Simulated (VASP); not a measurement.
# Al3Cu (P4/mmm) in VASP: notebook

Runs on Al3Cu. Level: LDA. Tasks: single point, relaxation of shape and atoms at fixed volume.

All numbers are computed with VASP 6.6.1; they aren't measurements. Logs are shortened: lines on timing, memory, paths and dates and some standing lists are left out, and cuts for length are marked.

**1. The cell of the first run**

It takes space group P4/mmm (No. 123, tetragonal). The conventional cell has a = 2.743 Å, b = 2.743 Å, c = 7.447 Å, α = 90.00°, β = 90.00°, γ = 90.00°. Within 3.9 Å of Al (site symmetry 4/mmm) lie 16 Al at 2.74 to 3.88 Å and 2 Cu at 3.72 Å. Within 3.4 Å of Al (site symmetry 4mm) lie 4 Cu at 2.54 Å and 9 Al at 2.74 to 3.29 Å. Cu (site symmetry 4/mmm) has 8 Al at 2.54 Å and 4 Cu at 2.74 Å within 3.4 Å.

**2. Single point, LDA (14.00 Å³/atom)**

INCAR

```
SYSTEM = Al3Cu
PREC = Accurate
ENCUT = 520
EDIFF = 1E-6
ISMEAR = -1
SIGMA = 0.15
LREAL = .False.
LASPH = .True.
NELM = 80
ALGO = Fast
ISIF = 2
LWAVE = .False.
LCHARG = .False.
GGA = CA
NBANDS = 18
```

KPOINTS

```
Automatic mesh
0
Gamma
  16 16 6
  0 0 0
```

POSCAR

```
Al3Cu
1.0
    2.7427629247      0.0000000000      0.0000000000
    0.0000000000      2.7427629247      0.0000000000
    0.0000000000      0.0000000000      7.4466412606
Al Cu
3 1
Direct
    0.0000000000      0.0000000000      0.5000000000
    0.5000000000      0.5000000000      0.2210708101
    0.5000000000      0.5000000000      0.7789291899
    0.0000000000      0.0000000000      0.0000000000
```

Potentials or basis: VASP PAW LDA potentials, release 64 (Al, Cu).

Command:

```sh
> cat potpaw_LDA.64/Al/POTCAR potpaw_LDA.64/Cu/POTCAR > POTCAR
> mpirun -np 1 vasp_std > vasp.out
```

OUTCAR:

```text
SYSTEM = Al3Cu
   PREC = Accurate
   ENCUT = 520
   EDIFF = 1E-6
   ISMEAR = -1
   LREAL = .False.
   LASPH = .True.
   NELM = 80
   ISIF = 2
   GGA = CA

 ion  position               nearest neighbor table
   1  0.000  0.000  0.500-   2 2.84   3 2.84   2 2.84   3 2.84   2 2.84   3 2.84   2 2.84   3 2.84

   2  0.500  0.500  0.221-   4 2.54   4 2.54   4 2.54   4 2.54   1 2.84   1 2.84   1 2.84   1 2.84
                             3 3.29
   3  0.500  0.500  0.779-   4 2.54   4 2.54   4 2.54   4 2.54   1 2.84   1 2.84   1 2.84   1 2.84
                             2 3.29
   4  0.000  0.000  0.000-   2 2.54   3 2.54   2 2.54   3 2.54   2 2.54   3 2.54   2 2.54   3 2.54

  LATTYP: Found a simple tetragonal cell.
 ALAT       =     2.7427629247
 C/A-ratio  =     2.7150145547

  Lattice vectors:

 A1 = (   2.7427629247,   0.0000000000,   0.0000000000)
 A2 = (   0.0000000000,   2.7427629247,   0.0000000000)
 A3 = (   0.0000000000,   0.0000000000,   7.4466412606)

Analysis of symmetry for initial positions (statically):
=====================================================================
 Subroutine PRICEL returns:
 Original cell was already a primitive cell.

 Routine SETGRP: Setting up the symmetry group for a
 simple tetragonal supercell.

 Subroutine GETGRP returns: Found 16 space group operations
 (whereof 16 operations were pure point group operations)
 out of a pool of 16 trial point group operations.

The static configuration has the point symmetry D_4h.

Analysis of symmetry for dynamics (positions and initial velocities):
=====================================================================
 Subroutine PRICEL returns:
 Original cell was already a primitive cell.

 Routine SETGRP: Setting up the symmetry group for a
 simple tetragonal supercell.

 Subroutine GETGRP returns: Found 16 space group operations
 (whereof 16 operations were pure point group operations)
 out of a pool of 16 trial point group operations.

The dynamic configuration has the point symmetry D_4h.

 Subroutine INISYM returns: Found 16 space group operations
 (whereof 16 operations are pure point group operations),
 and found     1 'primitive' translations

----------------------------------------------------------------------------------------

                                     Primitive cell

  volume of cell :      56.0192

  direct lattice vectors                    reciprocal lattice vectors
     2.742762925  0.000000000  0.000000000     0.364595857  0.000000000  0.000000000
     0.000000000  2.742762925  0.000000000     0.000000000  0.364595857  0.000000000
     0.000000000  0.000000000  7.446641261     0.000000000  0.000000000  0.134288730

  length of vectors
     2.742762925  2.742762925  7.446641261     0.364595857  0.364595857  0.134288730

  position of ions in fractional coordinates (direct lattice)
     0.000000000  0.000000000  0.500000000
     0.500000000  0.500000000  0.221070810
     0.500000000  0.500000000  0.778929190
     0.000000000  0.000000000  0.000000000

  ion indices of the primitive-cell ions
   primitive index   ion index
                 1           1
                 2           2
                 3           3
                 4           4

----------------------------------------------------------------------------------------

 KPOINTS: Automatic mesh

Automatic generation of k-mesh.
 Grid dimensions read from file:
 generate k-points for:   16   16    6

 Generating k-lattice:

  Cartesian coordinates                     Fractional coordinates (reciprocal lattice)
     0.022787241  0.000000000  0.000000000     0.062500000  0.000000000  0.000000000
     0.000000000  0.022787241  0.000000000     0.000000000  0.062500000  0.000000000
     0.000000000  0.000000000  0.022381455     0.000000000  0.000000000  0.166666667

  Length of vectors
     0.022787241  0.022787241  0.022381455

  Shift w.r.t. Gamma in fractional coordinates (k-lattice)
     0.000000000  0.000000000  0.000000000

 Subroutine IBZKPT returns following result:
 ===========================================

 Found    180 irreducible k-points:

 Following reciprocal coordinates:
            Coordinates               Weight
  0.000000  0.000000  0.000000      1.000000
  0.062500  0.000000  0.000000      4.000000
  0.125000  0.000000  0.000000      4.000000
  0.187500  0.000000  0.000000      4.000000
  0.250000  0.000000  0.000000      4.000000
  0.312500  0.000000  0.000000      4.000000
[... 16 lines left out ...]
  0.437500  0.125000  0.000000      8.000000
  0.500000  0.125000  0.000000      4.000000
 [... further k-points ...]
   k-points           NKPTS =    180   k-points in BZ     NKDIM =    180   number of bands    NBANDS=     18
   number of dos      NEDOS =    301   number of ions     NIONS =      4
   total plane-waves  NPLWV =  22400
   dimension x,y,z NGX =    20 NGY =   20 NGZ =   56
   dimension x,y,z NGXF=    40 NGYF=   40 NGZF=  112
   ions per type =               3   1
   NGX,Y,Z   is equivalent  to a cutoff of  12.12, 12.12, 12.50 a.u.
   NGXF,Y,Z  is equivalent  to a cutoff of  24.25, 24.25, 25.00 a.u.
 SYSTEM =  Al3Cu
   PREC   = accura    normal or accurate (medium, high low for compatibility)
   ISTART =      0    job   : 0-new  1-cont  2-samecut
   ICHARG =      2    charge: 1-file 2-atom 10-const
   ISPIN  =      1    spin polarized calculation?
   LNONCOLLINEAR =      F non collinear calculations
   LSORBIT =      F    spin-orbit coupling
   LASPH  =      T    aspherical Exc in radial PAW
   ENCUT  =  520.0 eV  38.22 Ry    6.18 a.u.   5.10  5.10 13.85*2*pi/ulx,y,z
   NELM   =     80;   NELMIN=  2; NELMDL= -5     # of ELM steps
   EDIFF  = 0.1E-05   stopping-criterion for ELM
   LREAL  =      F    real-space projection
   EDIFFG = 0.1E-04   stopping-criterion for IOM
   NSW    =      0    number of steps for IOM
   IBRION =     -1    ionic relax: 0-MD 1-quasi-New 2-CG
   NFREE  =      0    steps in history (QN), initial steepest desc. (CG)
   ISIF   =      2    stress and relaxation
   ISYM   =      2    0-nonsym 1-usesym 2-fastsym
   POTIM  = 0.5000    time-step for ionic-motion
   TEBEG  =    0.0;   TEEND  =   0.0 temperature during run
   PSTRESS=    0.0 pullay stress
   NELECT =      20.0000    total number of electrons
   NUPDOWN=      -1.0000    fix difference up-down
   EMIN   =  10.00;   EMAX   =-10.00  energy-range for DOS
   EFERMI =   0.00;   METHOD = LEGACY
   ISMEAR =    -1;   SIGMA  =   0.15  broadening in eV -4-tet -1-fermi 0-gaus
   EFERMI_NEDOS =   21; number of points for ismear=-14 and -15
   IALGO  =     68    algorithm
   IMIX   =      4    mixing-type and parameters
     AMIX     =   0.40;   BMIX     =  1.00
     AMIX_MAG =   1.60;   BMIX_MAG =  1.00
  volume/ion in A,a.u.               =      14.00        94.51
  Fermi-wavevector in a.u.,A,eV,Ry     =   1.161375  2.194681 18.351430  1.348792
  Thomas-Fermi vector in A             =   2.297948
   LORBIT       =      0    0 simple, 1 ext, 2 COOP (PROOUT), +10 PAW based schemes
   GGA     = CA    functional components
   LHFCALC =     F    Hartree Fock is set to
   AEXX    =    0.0000 exact exchange contribution
   IVDW    =     0    specifies the selected vdW correction
   LEPSILON=     F    determine dielectric tensor
   LRPA    =     F    only Hartree local field effects (RPA)
 non-spin polarized calculation
 RMM-DIIS sequential band-by-band and
  energy-cutoff  :      520.00
  volume of cell :       56.02
 maximum number of plane-waves:      1526
   NGX = 11   NGY = 11   NGZ = 27

 number of electron      19.9999979 magnetization

 Free energy of the ion-electron system (eV)
  ---------------------------------------------------
  ext. energy  EPLUGINS =         0.00000000
  ---------------------------------------------------
  free energy    TOTEN  =       -17.71166533 eV

  energy without entropy =      -17.61138247  energy(sigma->0) =      -17.66152390

 E-fermi :   8.8119     XC(G=0): -11.2520

 val. band max:        8.8107673812   @ k =   0.3125   0.1875   0.3333
 cond. band min:       8.8194826049   @ k =   0.2500   0.2500   0.1667
 fundamental gap:      0.0087152237
 Fermi energy:         8.8119244512

 k-point     1 :       0.0000    0.0000    0.0000
  band No.  band energies     occupation
      1      -2.7132      2.00000
      2      -0.1933      2.00000
      3       0.0589      2.00000
      4       3.9772      2.00000
      5       4.1045      2.00000
      6       4.9155      2.00000
[... 10 lines left out ...]
     17      18.1049      0.00000
     18      18.1052      0.00000

 k-point     2 :       0.0625    0.0000    0.0000
  band No.  band energies     occupation
      1      -2.6356      2.00000
      2      -0.1242      2.00000
      3       0.1366      2.00000
      4       3.9923      2.00000
      5       4.1264      2.00000
      6       4.8671      2.00000
[... 10 lines left out ...]
     17      18.1900      0.00000
     18      18.5383      0.00000

 k-point     3 :       0.1250    0.0000    0.0000
  band No.  band energies     occupation
      1      -2.4033      2.00000
      2       0.0819      2.00000
      3       0.3685      2.00000
      4       4.0324      2.00000
      5       4.1894      2.00000
      6       4.7456      2.00000
[... 10 lines left out ...]
     17      18.4415      0.00000
     18      18.9237      0.00000

 k-point     4 :       0.1875    0.0000    0.0000
  band No.  band energies     occupation
      1      -2.0181      2.00000
      2       0.4205      2.00000
      3       0.7516      2.00000
      4       4.0862      2.00000
      5       4.2815      2.00000
      6       4.5955      2.00000
[... 10 lines left out ...]
     17      18.8256      0.00000
     18      18.8557      0.00000

 k-point     5 :       0.2500    0.0000    0.0000
  band No.  band energies     occupation
      1      -1.4830      2.00000
      2       0.8816      2.00000
      3       1.2795      2.00000
      4       4.1372      2.00000
      5       4.3744      2.00000
      6       4.4511      2.00000
[... 10 lines left out ...]
     17      18.6977      0.00000
     18      18.9989      0.00000

 k-point     6 :       0.3125    0.0000    0.0000
  band No.  band energies     occupation
      1      -0.8028      2.00000
      2       1.4446      2.00000
      3       1.9391      2.00000
      4       4.1413      2.00000
      5       4.3362      2.00000
      6       4.4241      2.00000
[... 10 lines left out ...]
     17      19.1407      0.00000
     18      19.5337      0.00000

 k-point     7 :       0.3750    0.0000    0.0000
  band No.  band energies     occupation
      1       0.0150      2.00000
      2       2.0606      2.00000
      3       2.6977      2.00000
      4       3.8921      2.00000
      5       4.2734      2.00000
      6       4.4274      2.00000
[... 10 lines left out ...]
     17      19.8385      0.00000
     18      20.2047      0.00000

 k-point     8 :       0.4375    0.0000    0.0000
  band No.  band energies     occupation
      1       0.9558      2.00000
      2       2.6058      2.00000
      3       3.0381      2.00000
      4       3.5321      2.00000
      5       4.2897      2.00000
      6       4.4753      2.00000
[... 10 lines left out ...]
     17      20.5692      0.00000
     18      21.0075      0.00000
[... 229 lines left out ...]
     17      19.5857      0.00000
     18      20.5125      0.00000

 k-point    20 :       0.2500    0.1250    0.0000
  band No.  band energies     occupation
      1      -1.1796      2.00000
      2       1.1408      2.00000
      3       1.5754      2.00000
      4       4.2393      2.00000
      5       4.4188      2.00000
      6       4.4861      2.00000
[... 10 lines left out ...]
     17      18.0605      0.00000
     18      19.2414      0.00000

 k-point    21 :       0.3125    0.1250    0.0000
  band No.  band energies     occupation
      1      -0.5037      2.00000
      2       1.6891      2.00000
      3       2.2217      2.00000
      4       4.2339      2.00000
      5       4.3667      2.00000
      6       4.4696      2.00000
[... 10 lines left out ...]
     17      16.7015      0.00000
     18      18.1291      0.00000

 k-point    22 :       0.3750    0.1250    0.0000
  band No.  band energies     occupation
      1       0.3078      2.00000
      2       2.2780      2.00000
      3       2.9569      2.00000
      4       3.9706      2.00000
      5       4.2909      2.00000
      6       4.5160      2.00000
[... 10 lines left out ...]
     17      16.9692      0.00000
     18      18.1608      0.00000

 k-point    23 :       0.4375    0.1250    0.0000
  band No.  band energies     occupation
      1       1.2389      2.00000
      2       2.7801      2.00000
      3       3.2626      2.00000
      4       3.6853      2.00000
      5       4.2724      2.00000
      6       4.4874      2.00000
[... 10 lines left out ...]
     17      17.7762      0.00000
     18      17.8464      0.00000

 k-point    24 :       0.5000    0.1250    0.0000
  band No.  band energies     occupation
      1       2.1750      2.00000
      2       2.3472      2.00000
      3       2.9858      2.00000
      4       4.1433      2.00000
      5       4.2826      2.00000
      6       4.3085      2.00000
[... 10 lines left out ...]
     17      16.7356      0.00000
     18      18.7121      0.00000

 [... further k-points ...]

------------------------ aborting loop because EDIFF is reached ----------------------------------------

  FORCE on cell =-STRESS in cart. coord.  units (eV):
  Direction    XX          YY          ZZ          XY          YZ          ZX
  --------------------------------------------------------------------------------------
  -------------------------------------------------------------------------------------
  Total        0.8693349      0.8693349      0.8757626      0.0000000     -0.0000000      0.0000000
  in kB       24.8634127     24.8634127     25.0472471      0.0000000     -0.0000000      0.0000000
  external PRESSURE =      24.9246908 kB  Pullay stress =       0.0000000 kB

 VOLUME and BASIS-vectors are now :
 -----------------------------------------------------------------------------
  energy-cutoff  :      520.00
  volume of cell :       56.02
      direct lattice vectors                 reciprocal lattice vectors
     2.742762925  0.000000000  0.000000000     0.364595857  0.000000000  0.000000000
     0.000000000  2.742762925  0.000000000     0.000000000  0.364595857  0.000000000
     0.000000000  0.000000000  7.446641261     0.000000000  0.000000000  0.134288730

 POSITION                                       TOTAL-FORCE (eV/Angst)
 -----------------------------------------------------------------------------------
      0.00000      0.00000      3.72332         0.000000     -0.000000      0.000000
      1.37138      1.37138      1.64624        -0.000000      0.000000      0.024418
      1.37138      1.37138      5.80041         0.000000     -0.000000     -0.024418
      0.00000      0.00000      0.00000         0.000000     -0.000000      0.000000
 -----------------------------------------------------------------------------------
    total drift:                                0.000000      0.000000     -0.000000

  FREE ENERGIE OF THE ION-ELECTRON SYSTEM (eV)
  ---------------------------------------------------
  free  energy   TOTEN  =       -17.7116653291 eV

  energy  without entropy=      -17.6113824729  energy(sigma->0) =      -17.66152390
```

It took 86 s on 1 thread of Intel Xeon 6975P-C (Granite Rapids), shared host; peak memory 0.27 GiB.

What came out:

```yaml
Free_energy: -17.7117 eV
Pressure: 2.5 GPa
Largest_force: 0.024 eV/Å
Band_gap_on_the_k_mesh: zero (bands 10 and 11 overlap by 6.43 eV)
```

Forces on the atoms (eV/Å):
```
Al   0.000  0.000  0.000
Al   0.000  0.000  0.024
Al   0.000  0.000 -0.024
Cu   0.000  0.000  0.000
```

**3. Single point, LDA (14.58 Å³/atom)**

This run uses another cell than the first one, of 14.58 Å³/atom.

INCAR

```
SYSTEM = Al3Cu
PREC = Accurate ; ENCUT = 520
EDIFF = 1E-6 ; ISMEAR = -1
SIGMA = 0.15 ; LREAL = .FALSE.
LASPH = .TRUE. ; NELM = 100
ALGO = Fast ; ISIF = 2
LWAVE = .FALSE. ; LCHARG = .FALSE.
GGA = CA ; NBANDS = 18
```

KPOINTS

```
regular mesh
0
G
  16 16 6
  0 0 0
```

POSCAR

```
Al3Cu
1.0
    2.7791568182      0.0000000000      0.0000000000
    0.0000000000      2.7791568182      0.0000000000
    0.0000000000      0.0000000000      7.5489224260
Al Cu
3 1
Direct
    0.0000000000      0.0000000000      0.5000000000
    0.5000000000      0.5000000000      0.2190496616
    0.5000000000      0.5000000000      0.7809503384
    0.0000000000      0.0000000000      0.0000000000
```

Potentials or basis: VASP PAW LDA potentials, release 64 (Al, Cu).

Command:

```sh
> cat potpaw_LDA.64/Al/POTCAR potpaw_LDA.64/Cu/POTCAR > POTCAR
> mpirun -np 1 vasp_std > vasp.out
```

It took 96 s on 1 thread of Intel Xeon 6975P-C (Granite Rapids), shared host; peak memory 0.28 GiB.

It converged, with:

```
Free energy            : -17.7159 eV
Pressure               : -1.2 GPa
Largest force          : 0.024 eV/Å
Band gap on the k mesh : zero (bands 10 and 11 overlap by 6.33 eV)
```

Forces in eV/Å, atoms in the order of the input:
```
Al   0.000  0.000  0.000
Al   0.000  0.000  0.024
Al   0.000  0.000 -0.024
Cu   0.000  0.000  0.000
```

Levels at points of the mesh, in eV from the Fermi level:
```csv
k point,band 8,band 9,band 10,band 11,band 12,band 13
"(0.00, 0.00, 0.00)",-3.41,-1.73,0.54,6.43,6.54,6.54
"(0.50, 0.00, 0.00)",-3.77,-3.70,-2.40,-2.01,2.71,3.95
"(0.50, 0.50, 0.00)",-0.43,-0.41,0.10,0.10,0.55,0.55
"(0.00, 0.00, 0.50)",-3.60,-3.41,4.16,5.69,6.43,7.16
"(0.50, 0.00, 0.50)",-3.70,-2.73,-1.04,-1.00,0.08,0.79
"(0.50, 0.50, 0.50)",-1.60,-1.60,-0.53,-0.47,0.60,1.51
```

(Continued in part 2 of 2.)

The gap in the log of VASP goes by the Fermi energy; the results here count the filled bands.